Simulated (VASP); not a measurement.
# ZnAs2C (P3m1) in VASP: a series of runs, part 2 of 2

VASP 6.6.1. Earlier steps stand in the parts before.

### 3 Single point, r2SCAN

POSCAR reads:

```
ZnAs2C
1.0
    3.5922618386      0.0000000000      0.0000000000
   -1.7961309193      3.1109900093      0.0000000000
    0.0000000000      0.0000000000      6.1809852877
Zn C As
1 1 2
Direct
    0.3333333333      0.6666666667      0.0066982408
    0.6666666667      0.3333333333      0.5142215090
    0.3333333333      0.6666666667      0.3980888490
    0.6666666667      0.3333333333      0.8309914013
```

INCAR.step1 reads:

```
SYSTEM = ZnAs2C
ALGO     = Normal         ! electronic algorithm
EDIFF    = 1E-4           ! SCF threshold, eV
ENCUT    = 520            ! plane-wave cutoff, eV
GGA      = PE             ! functional
ISMEAR   = -1             ! smearing method
LASPH    = .True.         ! aspherical terms in the spheres
LCHARG   = .False.        ! write CHGCAR
LREAL    = .False.        ! projectors in reciprocal space
LWAVE    = .True.         ! write WAVECAR
NBANDS   = 21             ! bands
NELM     = 100            ! most SCF steps
PREC     = Accurate       ! precision mode
SIGMA    = 0.02           ! smearing width, eV
```

INCAR.step2 reads:

```
SYSTEM = ZnAs2C
ALGO     = Normal         ! electronic algorithm
EDIFF    = 1E-6           ! SCF threshold, eV
ENCUT    = 520            ! plane-wave cutoff, eV
ISIF     = 2              ! what is computed and relaxed
ISMEAR   = -1             ! smearing method
ISTART   = 1            
LASPH    = .True.         ! aspherical terms in the spheres
LCHARG   = .False.        ! write CHGCAR
LMIXTAU  = .True.       
LREAL    = .False.        ! projectors in reciprocal space
LWAVE    = .False.        ! write WAVECAR
METAGGA  = R2SCAN         ! meta-GGA
NBANDS   = 21             ! bands
NELM     = 100            ! most SCF steps
PREC     = Accurate       ! precision mode
SIGMA    = 0.02           ! smearing width, eV
```

KPOINTS reads:

```
k-points
0
Gamma
  12 12 4
  0 0 0
```

Potentials or basis: VASP PAW PBE potentials, release 64 (Zn, C, As).

Launch:

```bash
> cat potpaw_PBE.64/Zn/POTCAR potpaw_PBE.64/C/POTCAR potpaw_PBE.64/As/POTCAR > POTCAR
> cp INCAR.step1 INCAR
> mpirun -np 1 vasp_std > vasp.out
> cp INCAR.step2 INCAR
> mpirun -np 1 vasp_std > vasp.out
```

OUTCAR:

```text
SYSTEM = ZnAs2C
   EDIFF = 1E-6
   ENCUT = 520
   ISIF = 2
   ISMEAR = -1
   ISTART = 1
   LASPH = .True.
   LREAL = .False.
   METAGGA = R2SCAN
   NELM = 100
   PREC = Accurate

 ion  position               nearest neighbor table
   1  0.333  0.667  0.007-   4 2.34   4 2.34   4 2.34   3 2.42
   2  0.667  0.333  0.514-   4 1.96   3 2.19   3 2.19   3 2.19
   3  0.333  0.667  0.398-   2 2.19   2 2.19   2 2.19   1 2.42
   4  0.667  0.333  0.831-   2 1.96   1 2.34   1 2.34   1 2.34

  LATTYP: Found a hexagonal cell.
 ALAT       =     3.5922618386
 C/A-ratio  =     1.7206388525

  Lattice vectors:

 A1 = (   3.5922618386,   0.0000000000,   0.0000000000)
 A2 = (  -1.7961309193,   3.1109900093,   0.0000000000)
 A3 = (   0.0000000000,   0.0000000000,   6.1809852877)

Analysis of symmetry for initial positions (statically):
=====================================================================
 Subroutine PRICEL returns:
 Original cell was already a primitive cell.

 Routine SETGRP: Setting up the symmetry group for a
 hexagonal supercell.

 Subroutine GETGRP returns: Found  6 space group operations
 (whereof  6 operations were pure point group operations)
 out of a pool of 24 trial point group operations.

The static configuration has the point symmetry C_3v.

Analysis of symmetry for dynamics (positions and initial velocities):
=====================================================================
 Subroutine PRICEL returns:
 Original cell was already a primitive cell.

 Routine SETGRP: Setting up the symmetry group for a
 hexagonal supercell.

 Subroutine GETGRP returns: Found  6 space group operations
 (whereof  6 operations were pure point group operations)
 out of a pool of 24 trial point group operations.

The dynamic configuration has the point symmetry C_3v.

 Subroutine INISYM returns: Found  6 space group operations
 (whereof  6 operations are pure point group operations),
 and found     1 'primitive' translations

----------------------------------------------------------------------------------------

                                     Primitive cell

  volume of cell :      69.0755

  direct lattice vectors                    reciprocal lattice vectors
     3.592261839  0.000000000  0.000000000     0.278376144  0.160720542  0.000000000
    -1.796130919  3.110990009  0.000000000     0.000000000  0.321441084  0.000000000
     0.000000000  0.000000000  6.180985288     0.000000000  0.000000000  0.161786504

  length of vectors
     3.592261839  3.592261839  6.180985288     0.321441084  0.321441084  0.161786504

  position of ions in fractional coordinates (direct lattice)
     0.333333333  0.666666667  0.006698241
     0.666666667  0.333333333  0.514221509
     0.333333333  0.666666667  0.398088849
     0.666666667  0.333333333  0.830991401

  ion indices of the primitive-cell ions
   primitive index   ion index
                 1           1
                 2           2
                 3           3
                 4           4

----------------------------------------------------------------------------------------

 KPOINTS: k-points

Automatic generation of k-mesh.
 Grid dimensions read from file:
 generate k-points for:   12   12    4

 Generating k-lattice:

  Cartesian coordinates                     Fractional coordinates (reciprocal lattice)
     0.023198012  0.013393378  0.000000000     0.083333333  0.000000000  0.000000000
     0.000000000  0.026786757  0.000000000     0.000000000  0.083333333  0.000000000
     0.000000000  0.000000000  0.040446626     0.000000000  0.000000000  0.250000000

  Length of vectors
     0.026786757  0.026786757  0.040446626

  Shift w.r.t. Gamma in fractional coordinates (k-lattice)
     0.000000000  0.000000000  0.000000000

 Subroutine IBZKPT returns following result:
 ===========================================

 Found     69 irreducible k-points:

 Following reciprocal coordinates:
            Coordinates               Weight
  0.000000  0.000000  0.000000      1.000000
  0.083333 -0.000000  0.000000      6.000000
  0.166667  0.000000  0.000000      6.000000
  0.250000  0.000000  0.000000      6.000000
  0.333333  0.000000  0.000000      6.000000
  0.416667  0.000000  0.000000      6.000000
[... 16 lines left out ...]
  0.166667  0.000000  0.250000      6.000000
  0.000000  0.166667  0.250000      6.000000
 [... further k-points ...]
   k-points           NKPTS =     69   k-points in BZ     NKDIM =     69   number of bands    NBANDS=     21
   number of dos      NEDOS =    301   number of ions     NIONS =      4
   total plane-waves  NPLWV =  37632
   dimension x,y,z NGX =    28 NGY =   28 NGZ =   48
   dimension x,y,z NGXF=    56 NGYF=   56 NGZF=   96
   ions per type =               1   1   2
   NGX,Y,Z   is equivalent  to a cutoff of  12.96, 12.96, 12.91 a.u.
   NGXF,Y,Z  is equivalent  to a cutoff of  25.92, 25.92, 25.82 a.u.
 SYSTEM =  ZnAs2C
   PREC   = accura    normal or accurate (medium, high low for compatibility)
   ISTART =      1    job   : 0-new  1-cont  2-samecut
   ICHARG =      0    charge: 1-file 2-atom 10-const
   ISPIN  =      1    spin polarized calculation?
   LNONCOLLINEAR =      F non collinear calculations
   LSORBIT =      F    spin-orbit coupling
   LASPH  =      T    aspherical Exc in radial PAW
   ENCUT  =  520.0 eV  38.22 Ry    6.18 a.u.   6.68  6.68 11.49*2*pi/ulx,y,z
   NELM   =    100;   NELMIN=  2; NELMDL=  0     # of ELM steps
   EDIFF  = 0.1E-05   stopping-criterion for ELM
   LREAL  =      F    real-space projection
   EDIFFG = 0.1E-04   stopping-criterion for IOM
   NSW    =      0    number of steps for IOM
   IBRION =     -1    ionic relax: 0-MD 1-quasi-New 2-CG
   NFREE  =      0    steps in history (QN), initial steepest desc. (CG)
   ISIF   =      2    stress and relaxation
   ISYM   =      2    0-nonsym 1-usesym 2-fastsym
   POTIM  = 0.5000    time-step for ionic-motion
   TEBEG  =    0.0;   TEEND  =   0.0 temperature during run
   PSTRESS=    0.0 pullay stress
   NELECT =      26.0000    total number of electrons
   NUPDOWN=      -1.0000    fix difference up-down
   EMIN   =  10.00;   EMAX   =-10.00  energy-range for DOS
   EFERMI =   0.00;   METHOD = LEGACY
   ISMEAR =    -1;   SIGMA  =   0.02  broadening in eV -4-tet -1-fermi 0-gaus
   EFERMI_NEDOS =   21; number of points for ismear=-14 and -15
   IALGO  =     38    algorithm
   IMIX   =      4    mixing-type and parameters
     AMIX     =   0.40;   BMIX     =  1.00
     AMIX_MAG =   1.60;   BMIX_MAG =  1.00
  volume/ion in A,a.u.               =      17.27       116.54
  Fermi-wavevector in a.u.,A,eV,Ry     =   1.182019  2.233692 19.009642  1.397169
  Thomas-Fermi vector in A             =   2.318281
   LORBIT       =      0    0 simple, 1 ext, 2 COOP (PROOUT), +10 PAW based schemes
   METAGGA = R2SCAN    functional components
   LHFCALC =     F    Hartree Fock is set to
   AEXX    =    0.0000 exact exchange contribution
   IVDW    =     0    specifies the selected vdW correction
   LEPSILON=     F    determine dielectric tensor
   LRPA    =     F    only Hartree local field effects (RPA)
 non-spin polarized calculation
  energy-cutoff  :      520.00
  volume of cell :       69.08
 maximum number of plane-waves:      1883
 NGX is ok and might be reduce to    28
   NGX = 13   NGY = 13   NGZ = 23

 number of electron      25.9999999 magnetization

 Free energy of the ion-electron system (eV)
  ---------------------------------------------------
  ext. energy  EPLUGINS =         0.00000000
  ---------------------------------------------------
  free energy    TOTEN  =       -45.44679654 eV

  energy without entropy =      -45.44394148  energy(sigma->0) =      -45.44536901

 E-fermi :   4.4797     XC(G=0): -10.7617

 val. band max:        4.4660137590   @ k =   0.3333   0.0000   0.0000
 cond. band min:       4.4908322362   @ k =   0.2500   0.0000   0.0000
 fundamental gap:      0.0248184772
 Fermi energy:         4.4797025156

 k-point     1 :       0.0000    0.0000    0.0000
  band No.  band energies     occupation
      1     -11.8316      2.00000
      2      -8.2389      2.00000
      3      -4.8524      2.00000
      4      -3.5712      2.00000
      5      -3.5711      2.00000
      6      -3.4771      2.00000
[... 13 lines left out ...]
     20      12.2038      0.00000
     21      12.7937      0.00000
[... 529 lines left out ...]
 k-point    24 :       0.0000    0.1667    0.2500
  band No.  band energies     occupation
      1     -11.4378      2.00000
      2      -8.2984      2.00000
      3      -4.5046      2.00000
      4      -3.5702      2.00000
      5      -3.5393      2.00000
      6      -3.3223      2.00000
[... 13 lines left out ...]
     20      12.5893      0.00000
     21      13.3602      0.00000

 [... further k-points ...]
[... 5 lines left out ...]
  --------------------------------------------------------------------------------------
  -------------------------------------------------------------------------------------
  Total        0.0728776      0.0728776      0.1082468      0.0000000     -0.0000000      0.0000000
  in kB        1.6903639      1.6903639      2.5107372      0.0000000     -0.0000000      0.0000000
  external PRESSURE =       1.9638217 kB  Pullay stress =       0.0000000 kB

 VOLUME and BASIS-vectors are now :
 -----------------------------------------------------------------------------
  energy-cutoff  :      520.00
  volume of cell :       69.08
      direct lattice vectors                 reciprocal lattice vectors
     3.592261839  0.000000000  0.000000000     0.278376144  0.160720542  0.000000000
    -1.796130919  3.110990009  0.000000000     0.000000000  0.321441084  0.000000000
     0.000000000  0.000000000  6.180985288     0.000000000  0.000000000  0.161786504

 POSITION                                       TOTAL-FORCE (eV/Angst)
 -----------------------------------------------------------------------------------
     -0.00000      2.07399      0.04140         0.000000     -0.000000      0.005157
      1.79613      1.03700      3.17840        -0.000000      0.000000     -0.023346
     -0.00000      2.07399      2.46058        -0.000000      0.000000      0.002197
      1.79613      1.03700      5.13635        -0.000000      0.000000      0.015992
 -----------------------------------------------------------------------------------
    total drift:                                0.000010     -0.000005     -0.005758

  FREE ENERGIE OF THE ION-ELECTRON SYSTEM (eV)
  ---------------------------------------------------
  free  energy   TOTEN  =       -45.4467965436 eV

  energy  without entropy=      -45.4439414847  energy(sigma->0) =      -45.44536901
```

Run time: 3.2 min. Hardware: 1 thread of Intel Xeon Platinum 8488C (Sapphire Rapids), shared host; peak memory 0.26 GiB.

Results:

| Quantity | Value |
| --- | --- |
| Free energy | -45.4468 eV |
| Pressure | 0.2 GPa |
| Largest force | 0.023 eV/Å |
| Band gap on the k mesh | zero (bands 13 and 14 overlap by 1.81 eV) |

Forces in eV/Å, atoms in the order of the input:
```
Zn   0.000  0.000  0.005
C    0.000  0.000 -0.023
As   0.000  0.000  0.002
As   0.000  0.000  0.016
```

Caveat: the PAW data sets were made with another functional, which shifts forces and pressure a little.
